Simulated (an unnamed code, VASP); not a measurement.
Two plane-wave programs on CO2

```
C O
1.0
     0.00000    5.49707    5.49707
     5.49707    0.00000    5.49707
     5.49707    5.49707    0.00000
C O
8 16
Direct
  0.00000 0.00000 0.00000
  0.50000 0.50000 0.50000
  0.00000 0.50000 0.00000
  0.50000 0.00000 0.50000
  0.00000 0.00000 0.50000
  0.50000 0.50000 0.00000
  0.50000 0.00000 0.00000
  0.00000 0.50000 0.50000
  0.06127 0.06127 0.06127
  0.56127 0.56127 0.56127
  0.56127 0.06127 0.31619
  0.06127 0.56127 0.81619
  0.31619 0.56127 0.06127
  0.81619 0.06127 0.56127
  0.06127 0.31619 0.56127
  0.56127 0.81619 0.06127
  0.43873 0.43873 0.43873
  0.93873 0.93873 0.93873
  0.93873 0.43873 0.18381
  0.43873 0.93873 0.68381
  0.18381 0.93873 0.43873
  0.68381 0.43873 0.93873
  0.43873 0.18381 0.93873
  0.93873 0.68381 0.43873
```

Alike in both runs: task electric field gradients; functional PBE; k mesh 3 × 3 × 3; no spin polarisation.

|  | VASP | unnamed code |
| --- | --- | --- |
| version | VASP 6.6.1 | unnamed code |
| potentials or method | VASP PAW PBE potentials, release 64 (C_h, O_h) | plane-wave PAW, scalar-relativistic |
| plane-wave cutoff (eV) | 1000 | 420 |
| occupations | gaussian, width 0.01 eV | fixed |
| valence electrons in the cell | 128 | 128 |

The unnamed code gave:

```
gap on the k mesh at the Fermi level (eV)            : 6.87
rms of the force components (eV/Å)                   : 0.053
size of Vzz on the site where it differs most (V/Å²) : 29.4
```

Problem. What did VASP give for the same quantities?

Solution. gap on the k mesh at the Fermi level (eV): 6.87; rms of the force components (eV/Å): 0.059; size of Vzz on the site where it differs most (V/Å²): 51.2.

Atom by atom the forces differ by 0.006 eV/Å (rms over components).

How long it took:

|  | VASP | unnamed code |
| --- | --- | --- |
| wall time | not given | 29 s |
| run on | 1 core | 1 thread |
| processor | Intel Xeon 6975P-C (Granite Rapids) | Intel Xeon 6975P-C (Granite Rapids) |
| launch command | `mpirun -np 1 vasp_std > vasp.out` | `dft run input.yaml --threads 1 --pin off --max-ram 2560MiB --backend cpu --events-out ev --progress --plain --runs-dir out` |

Each run was timed once on a shared host, so it is rough. A run may also have computed things that aren't shown. The unnamed code was a development build.
